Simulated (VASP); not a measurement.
# LaNbO in VASP: notebook, part 2 of 2

VASP 6.6.1. The steps go on from the part before.

## Step 3: Single point, PBE

This run uses another cell than the first one, of 26.03 Å³/atom.

Input file INCAR:

```
SYSTEM = LaNbO
ALGO = Normal
EDIFF = 1E-6
ENCUT = 600
GGA = PE
GGA_COMPAT = .False.
ISIF = 2
ISMEAR = 0
LASPH = .True.
LCHARG = .False.
LMAXMIX = 6
LREAL = .False.
LWAVE = .False.
NBANDS = 22
NELM = 200
PREC = Accurate
SIGMA = 0.2
```

Input file KPOINTS:

```
k-points
0
Gamma
  5 5 5
  0 0 0
```

Input file POSCAR:

```
LaNbO
1.0
    3.1474737479     -3.1531026999      0.0000000000
    3.1474737479      3.1531026999      0.0000000000
    0.0000000000      0.0000000000      3.9339072364
La Nb O
1 1 1
Direct
    0.5000000000      0.5000000000      0.5000000000
    0.0000000000      0.0000000000      0.5000000000
    0.0000000000      0.0000000000      0.0000000000
```

Potentials or basis: VASP PAW PBE potentials, release 64 (La, Nb_sv, O).

On the command line:

```sh
$ cat potpaw_PBE.64/La/POTCAR potpaw_PBE.64/Nb_sv/POTCAR potpaw_PBE.64/O/POTCAR > POTCAR
$ mpirun -np 1 vasp_std > vasp.out
```

OUTCAR:

```text
SYSTEM = LaNbO
   EDIFF = 1E-6
   ENCUT = 600
   GGA = PE
   ISIF = 2
   ISMEAR = 0
   LASPH = .True.
   LREAL = .False.
   NELM = 200
   PREC = Accurate

 ion  position               nearest neighbor table
   1  0.500  0.500  0.500-   2 3.15   2 3.15   2 3.15   2 3.15
   2  0.000  0.000  0.500-   3 1.97   3 1.97   1 3.15   1 3.15   1 3.15   1 3.15
   3  0.000  0.000  0.000-   2 1.97   2 1.97

  LATTYP: Found a base centered orthorhombic cell.
 ALAT       =     6.2949474958
 B/A-ratio  =     1.0017884032
 C/A-ratio  =     0.6249309051

  Lattice vectors:

 A1 = (   3.1474737479,  -3.1531026999,   0.0000000000)
 A2 = (   3.1474737479,   3.1531026999,   0.0000000000)
 A3 = (   0.0000000000,   0.0000000000,   3.9339072364)

Analysis of symmetry for initial positions (statically):
=====================================================================
 Subroutine PRICEL returns:
 Original cell was already a primitive cell.

 Routine SETGRP: Setting up the symmetry group for a
 base centered orthorhombic supercell.
[... 165 lines left out ...]
  free energy    TOTEN  =       -21.42295507 eV

  energy without entropy =      -21.34140558  energy(sigma->0) =      -21.38218033

 E-fermi :   6.6177     XC(G=0):  -9.4074

 val. band max:        6.5680992906   @ k =   0.4000  -0.0000   0.4000
 cond. band min:       6.6576694087   @ k =   0.4000   0.2000   0.0000
 fundamental gap:      0.0895701181
 Fermi energy:         6.6177177099

 k-point     1 :       0.0000    0.0000    0.0000
  band No.  band energies     occupation
      1     -48.5967      2.00000
      2     -26.3687      2.00000
      3     -25.1087      2.00000
      4     -24.5553      2.00000
      5     -24.5549      2.00000
      6     -13.0971      2.00000
[... 589 lines left out ...]
     21       8.4680      0.00000
     22       8.5321      0.00000

 [... further k-points ...]

------------------------ aborting loop because EDIFF is reached ----------------------------------------

  FORCE on cell =-STRESS in cart. coord.  units (eV):
  Direction    XX          YY          ZZ          XY          YZ          ZX
  --------------------------------------------------------------------------------------
  -------------------------------------------------------------------------------------
  Total        0.0344247     -0.0339193     -0.1453820     -0.0000000      0.0000000      0.0000000
  in kB        0.7063601     -0.6959904     -2.9830937     -0.0000000      0.0000000      0.0000000
  external PRESSURE =      -0.9909080 kB  Pullay stress =       0.0000000 kB

 VOLUME and BASIS-vectors are now :
 -----------------------------------------------------------------------------
  energy-cutoff  :      600.00
  volume of cell :       78.08
      direct lattice vectors                 reciprocal lattice vectors
     3.147473748 -3.153102700  0.000000000     0.158857560 -0.158573966  0.000000000
     3.147473748  3.153102700  0.000000000     0.158857560  0.158573966  0.000000000
     0.000000000  0.000000000  3.933907236     0.000000000  0.000000000  0.254200198

 POSITION                                       TOTAL-FORCE (eV/Angst)
 -----------------------------------------------------------------------------------
      3.14747      0.00000      1.96695        -0.000000      0.000000      0.000000
      0.00000      0.00000      1.96695         0.000000     -0.000000      0.000000
      0.00000      0.00000      0.00000         0.000000     -0.000000      0.000000
 -----------------------------------------------------------------------------------
    total drift:                                0.000000      0.000000      0.000000

  FREE ENERGIE OF THE ION-ELECTRON SYSTEM (eV)
  ---------------------------------------------------
  free  energy   TOTEN  =       -21.4229550725 eV

  energy  without entropy=      -21.3414055818  energy(sigma->0) =      -21.38218033
```

OSZICAR:

```text
N       E                     dE             d eps       ncg     rms          rms(c)
DAV:   1     0.350976882393E+03    0.35098E+03   -0.14138E+04  1242   0.203E+03
DAV:   2     0.376859607589E+02   -0.31329E+03   -0.28997E+03  1518   0.401E+02
DAV:   3    -0.163720663231E+02   -0.54058E+02   -0.50181E+02  1792   0.175E+02
DAV:   4    -0.232239694424E+02   -0.68519E+01   -0.65024E+01  2248   0.503E+01
DAV:   5    -0.237761592916E+02   -0.55219E+00   -0.52768E+00  2034   0.129E+01    0.116E+01
DAV:   6    -0.226074531584E+02    0.11687E+01   -0.36948E+01  1912   0.309E+01    0.824E+00
DAV:   7    -0.214086309729E+02    0.11988E+01   -0.98138E+00  2082   0.213E+01    0.345E+00
DAV:   8    -0.214100484034E+02   -0.14174E-02   -0.39250E-01  1874   0.518E+00    0.138E+00
DAV:   9    -0.214199117435E+02   -0.98633E-02   -0.82476E-02  2196   0.242E+00    0.570E-01
DAV:  10    -0.214223167259E+02   -0.24050E-02   -0.19198E-02  1992   0.113E+00    0.216E-01
DAV:  11    -0.214229323053E+02   -0.61558E-03   -0.39227E-03  2208   0.511E-01    0.926E-02
DAV:  12    -0.214229698100E+02   -0.37505E-04   -0.12452E-03  2000   0.227E-01    0.547E-02
DAV:  13    -0.214229553806E+02    0.14429E-04   -0.32177E-04  2168   0.126E-01    0.106E-02
DAV:  14    -0.214229548725E+02    0.50807E-06   -0.21139E-05  1952   0.356E-02    0.447E-03
DAV:  15    -0.214229550725E+02   -0.20001E-06   -0.19243E-06  1472   0.118E-02
   1 F= -.21422955E+02 E0= -.21382180E+02  d E =-.815495E-01
```

Wall time 56 s (1 thread of Intel Xeon 8481C, shared host); peak memory 0.25 GiB.

What came out:

| Property | Result |
| --- | --- |
| Free energy | -21.4230 eV |
| Pressure | -0.1 GPa |
| Band gap on the k mesh | zero (bands 15 and 16 overlap by 1.18 eV) |

Caveat: spin-orbit coupling is left out, which moves the levels of the heavy elements.

The gap in the log of VASP goes by the Fermi energy; the results here count the filled bands.